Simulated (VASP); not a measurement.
# NiO2 (C2/m) in VASP: a series of runs

The runs below take NiO2 through single point, with r2SCAN.

Everything below comes from runs of VASP 6.6.1. Logs are shortened: lines on timing, memory, paths and dates and some standing lists are left out, and cuts for length are marked.

## (1) The cell of the first run

It takes space group C2/m (No. 12, monoclinic). Conventional cell: a = 4.809 Å, b = 2.777 Å, c = 4.879 Å, α = 90.00°, β = 109.03°, γ = 90.00°. Ni (site symmetry 2/m) has 6 O at 1.86 Å within 2.5 Å. Within 2.5 Å of O (site symmetry m) lie 3 Ni at 1.86 Å and 3 O at 2.47 Å.

## (2) Single point, r2SCAN

POSCAR reads:

```
NiO2
1.0
    2.4044293835     -1.3882821112     -0.0013114113
    2.4044293835      1.3882821112     -0.0013114113
   -1.5879950192      0.0000000000      4.6133732658
Ni O
1 2
Direct
    0.0000000000      0.0000000000      0.0000000000
    0.7339935522      0.7339935522      0.2035761302
    0.2660064478      0.2660064478      0.7964238698
```

INCAR.step1 reads:

```
SYSTEM = NiO2
PREC     = Accurate       ! precision mode
ENCUT    = 660            ! plane-wave cutoff, eV
ISMEAR   = 0              ! smearing method
SIGMA    = 0.02           ! smearing width, eV
LREAL    = .FALSE.        ! projectors in reciprocal space
LASPH    = .TRUE.         ! aspherical terms in the spheres
NELM     = 120            ! most SCF steps
NBANDS   = 22             ! bands
GGA      = PE             ! functional
ALGO     = Normal         ! electronic algorithm
EDIFF    = 1E-5           ! SCF threshold, eV
LWAVE    = .TRUE.         ! write WAVECAR
LCHARG   = .FALSE.        ! write CHGCAR
GGA_COMPAT= .FALSE.
```

INCAR.step2 reads:

```
SYSTEM = NiO2
PREC     = Accurate       ! precision mode
ENCUT    = 660            ! plane-wave cutoff, eV
EDIFF    = 1E-6           ! SCF threshold, eV
ISMEAR   = 0              ! smearing method
SIGMA    = 0.02           ! smearing width, eV
LREAL    = .FALSE.        ! projectors in reciprocal space
LASPH    = .TRUE.         ! aspherical terms in the spheres
NELM     = 120            ! most SCF steps
ALGO     = Normal         ! electronic algorithm
ISIF     = 2              ! what is computed and relaxed
LWAVE    = .FALSE.        ! write WAVECAR
LCHARG   = .FALSE.        ! write CHGCAR
METAGGA  = R2SCAN         ! meta-GGA
LMIXTAU  = .TRUE.       
NBANDS   = 22             ! bands
ISTART   = 1            
GGA_COMPAT= .FALSE.
```

KPOINTS reads:

```
Automatic mesh
0
G
  12 12 6
  0 0 0
```

Potentials or basis: VASP PAW PBE potentials, release 64 (Ni_sv_GW, O).

The run is started by

```bash
cat potpaw_PBE.64/Ni_sv_GW/POTCAR potpaw_PBE.64/O/POTCAR > POTCAR
cp INCAR.step1 INCAR
mpirun -np 1 vasp_std > vasp.out
cp INCAR.step2 INCAR
mpirun -np 1 vasp_std > vasp.out
```

OUTCAR:

```text
SYSTEM = NiO2
   PREC = Accurate
   ENCUT = 660
   EDIFF = 1E-6
   ISMEAR = 0
   LREAL = .FALSE.
   LASPH = .TRUE.
   NELM = 120
   ISIF = 2
   METAGGA = R2SCAN
   ISTART = 1

 ion  position               nearest neighbor table
   1  0.000  0.000  0.000-   2 1.86   3 1.86   2 1.86   2 1.86   3 1.86   3 1.86
   2  0.734  0.734  0.204-   1 1.86   1 1.86   1 1.86
   3  0.266  0.266  0.796-   1 1.86   1 1.86   1 1.86

  LATTYP: Found a base centered monoclinic cell.
 ALAT       =     4.8088594823
 B/A-ratio  =     0.5773851851
 C/A-ratio  =     1.0145920814
 COS(beta)  =    -0.3259891289

  Lattice vectors:

 A1 = (   2.4044293835,  -1.3882821112,  -0.0013114113)
 A2 = (   2.4044293835,   1.3882821112,  -0.0013114113)
 A3 = (  -1.5879950192,   0.0000000000,   4.6133732658)

Analysis of symmetry for initial positions (statically):
=====================================================================
 Subroutine PRICEL returns:
 Original cell was already a primitive cell.

 Routine SETGRP: Setting up the symmetry group for a
 base centered monoclinic supercell.

 Subroutine GETGRP returns: Found  4 space group operations
 (whereof  4 operations were pure point group operations)
 out of a pool of  4 trial point group operations.

The static configuration has the point symmetry C_2h.

Analysis of symmetry for dynamics (positions and initial velocities):
=====================================================================
 Subroutine PRICEL returns:
 Original cell was already a primitive cell.

 Routine SETGRP: Setting up the symmetry group for a
 base centered monoclinic supercell.

 Subroutine GETGRP returns: Found  4 space group operations
 (whereof  4 operations were pure point group operations)
 out of a pool of  4 trial point group operations.

The dynamic configuration has the point symmetry C_2h.

 Subroutine INISYM returns: Found  4 space group operations
 (whereof  4 operations are pure point group operations),
 and found     1 'primitive' translations

----------------------------------------------------------------------------------------

                                     Primitive cell

  volume of cell :      30.7933

  direct lattice vectors                    reciprocal lattice vectors
     2.404429384 -1.388282111 -0.001311411     0.207988594 -0.360157346  0.071592918
[... 78 lines left out ...]
 SYSTEM =  NiO2
   PREC   = accura    normal or accurate (medium, high low for compatibility)
   ISTART =      1    job   : 0-new  1-cont  2-samecut
   ICHARG =      0    charge: 1-file 2-atom 10-const
   ISPIN  =      1    spin polarized calculation?
   LNONCOLLINEAR =      F non collinear calculations
   LSORBIT =      F    spin-orbit coupling
   LASPH  =      T    aspherical Exc in radial PAW
   ENCUT  =  660.0 eV  48.51 Ry    6.96 a.u.   5.82  5.82 10.22*2*pi/ulx,y,z
   NELM   =    120;   NELMIN=  2; NELMDL=  0     # of ELM steps
   EDIFF  = 0.1E-05   stopping-criterion for ELM
   LREAL  =      F    real-space projection
[... 7 lines left out ...]
   TEBEG  =    0.0;   TEEND  =   0.0 temperature during run
   PSTRESS=    0.0 pullay stress
   NELECT =      30.0000    total number of electrons
   NUPDOWN=      -1.0000    fix difference up-down
   EMIN   =  10.00;   EMAX   =-10.00  energy-range for DOS
   EFERMI =   0.00;   METHOD = LEGACY
   ISMEAR =     0;   SIGMA  =   0.02  broadening in eV -4-tet -1-fermi 0-gaus
   EFERMI_NEDOS =   21; number of points for ismear=-14 and -15
   IALGO  =     38    algorithm
   IMIX   =      4    mixing-type and parameters
     AMIX     =   0.40;   BMIX     =  1.00
     AMIX_MAG =   1.60;   BMIX_MAG =  1.00
  volume/ion in A,a.u.               =      10.26        69.27
  Fermi-wavevector in a.u.,A,eV,Ry     =   1.622917  3.066868 35.835836  2.633860
  Thomas-Fermi vector in A             =   2.716452
   LORBIT       =      0    0 simple, 1 ext, 2 COOP (PROOUT), +10 PAW based schemes
   METAGGA = R2SCAN    functional components
   LHFCALC =     F    Hartree Fock is set to
   AEXX    =    0.0000 exact exchange contribution
   IVDW    =     0    specifies the selected vdW correction
   LEPSILON=     F    determine dielectric tensor
   LRPA    =     F    only Hartree local field effects (RPA)
 non-spin polarized calculation
 Gauss-broadening in eV      SIGMA  =   0.02
  energy-cutoff  :      660.00
  volume of cell :       30.79
 maximum number of plane-waves:      1204
   NGX = 11   NGY = 11   NGZ = 21

 number of electron      29.9999999 magnetization

 Free energy of the ion-electron system (eV)
  ---------------------------------------------------
  ext. energy  EPLUGINS =         0.00000000
  ---------------------------------------------------
  free energy    TOTEN  =       -27.55964366 eV

  energy without entropy =      -27.55964366  energy(sigma->0) =      -27.55964366

 E-fermi :   2.0021     XC(G=0): -11.8416

 val. band max:        1.7388072788   @ k =  -0.0833   0.0833   0.5000
 cond. band min:       3.1988162145   @ k =   0.2500   0.2500   0.5000
 fundamental gap:      1.4600089356
 Fermi energy:         2.0021370241

 k-point     1 :       0.0000    0.0000    0.0000
  band No.  band energies     occupation
      1    -106.1225      2.00000
      2     -65.0809      2.00000
      3     -65.0806      2.00000
      4     -64.8330      2.00000
      5     -18.8584      2.00000
      6     -16.3453      2.00000
[... 589 lines left out ...]
     21      19.3126      0.00000
     22      20.0324      0.00000

 [... further k-points ...]

------------------------ aborting loop because EDIFF is reached ----------------------------------------

  FORCE on cell =-STRESS in cart. coord.  units (eV):
  Direction    XX          YY          ZZ          XY          YZ          ZX
  --------------------------------------------------------------------------------------
  -------------------------------------------------------------------------------------
  Total        0.0011783     -0.0034969     -0.1646701      0.0000000      0.0000000     -0.0021333
  in kB        0.0613048     -0.1819459     -8.5677856      0.0000000      0.0000000     -0.1109982
  external PRESSURE =      -2.8961422 kB  Pullay stress =       0.0000000 kB

 VOLUME and BASIS-vectors are now :
 -----------------------------------------------------------------------------
  energy-cutoff  :      660.00
  volume of cell :       30.79
      direct lattice vectors                 reciprocal lattice vectors
     2.404429384 -1.388282111 -0.001311411     0.207988594 -0.360157346  0.071592918
     2.404429384  1.388282111 -0.001311411     0.207988594  0.360157346  0.071592918
    -1.587995019  0.000000000  4.613373266     0.000118247  0.000000000  0.216801832

 POSITION                                       TOTAL-FORCE (eV/Angst)
 -----------------------------------------------------------------------------------
      0.00000      0.00000      0.00000         0.000000      0.000000      0.000000
      3.20639      0.00000      0.93725        -0.000108      0.000000      0.061082
      0.01447      0.00000      3.67350         0.000108      0.000000     -0.061082
 -----------------------------------------------------------------------------------
    total drift:                                0.000000     -0.000000     -0.000000

  FREE ENERGIE OF THE ION-ELECTRON SYSTEM (eV)
  ---------------------------------------------------
  free  energy   TOTEN  =       -27.5596436646 eV

  energy  without entropy=      -27.5596436646  energy(sigma->0) =      -27.55964366
```

OUTCAR.step1:

```text
SYSTEM = NiO2
   PREC = Accurate
   ENCUT = 660
   ISMEAR = 0
   LREAL = .FALSE.
   LASPH = .TRUE.
   NELM = 120
[... 826 lines left out ...]
      0.00000      0.00000      0.00000         0.000000      0.000000      0.000000
      3.20639      0.00000      0.93725         0.000646      0.000000      0.431941
      0.01447      0.00000      3.67350        -0.000646      0.000000     -0.431941
 -----------------------------------------------------------------------------------
    total drift:                                0.000000     -0.000000     -0.000000

  FREE ENERGIE OF THE ION-ELECTRON SYSTEM (eV)
  ---------------------------------------------------
  free  energy   TOTEN  =       -18.4608950897 eV

  energy  without entropy=      -18.4608950897  energy(sigma->0) =      -18.46089509
```

OSZICAR.step1:

```text
N       E                     dE             d eps       ncg     rms          rms(c)
DAV:   1     0.332400842987E+03    0.33240E+03   -0.19345E+04 16344   0.469E+03
DAV:   2    -0.100129703903E+02   -0.34241E+03   -0.32357E+03 17268   0.108E+03
DAV:   3    -0.320706200629E+02   -0.22058E+02   -0.21900E+02 17374   0.271E+02
DAV:   4    -0.325802974648E+02   -0.50968E+00   -0.50925E+00 14640   0.271E+01
DAV:   5    -0.325984629682E+02   -0.18166E-01   -0.18157E-01 14202   0.459E+00    0.293E+01
DAV:   6    -0.386935299971E+02   -0.60951E+01   -0.24954E+02 15692   0.731E+02    0.367E+01
DAV:   7    -0.184871757477E+02    0.20206E+02   -0.71033E+01 17106   0.620E+02    0.605E+00
DAV:   8    -0.184826109674E+02    0.45648E-02   -0.29733E+00 17100   0.402E+01    0.293E+00
DAV:   9    -0.184593148034E+02    0.23296E-01   -0.85998E-02 18094   0.126E+01    0.945E-01
DAV:  10    -0.184609565359E+02   -0.16417E-02   -0.89952E-03 16202   0.255E+00    0.130E-01
DAV:  11    -0.184611858898E+02   -0.22935E-03   -0.22585E-03 16950   0.346E+00    0.177E-01
DAV:  12    -0.184609113231E+02    0.27457E-03   -0.18501E-03 17134   0.322E+00    0.428E-02
DAV:  13    -0.184609027181E+02    0.86050E-05   -0.20993E-04 13330   0.103E+00    0.292E-02
DAV:  14    -0.184608950897E+02    0.76283E-05   -0.40403E-05  7040   0.502E-01
   1 F= -.18460895E+02 E0= -.18460895E+02  d E =-.152017E-95
```

Wall time 5.5 min (1 thread of Intel Xeon 6975P-C (Granite Rapids), shared host); peak memory 0.38 GiB.

What came out:

```
Free energy            : -27.5596 eV
Pressure               : -0.3 GPa
Largest force          : 0.061 eV/Å
Band gap on the k mesh : 1.46 eV (least direct gap 1.67 eV)
```

Forces on the atoms (eV/Å):
```
Ni   0.000  0.000  0.000
O    0.000  0.000  0.061
O    0.000  0.000 -0.061
```

Caveat: the PAW data sets were made with another functional, which shifts forces and pressure a little; the run has no spin polarisation.

[end of part 1 of 4]
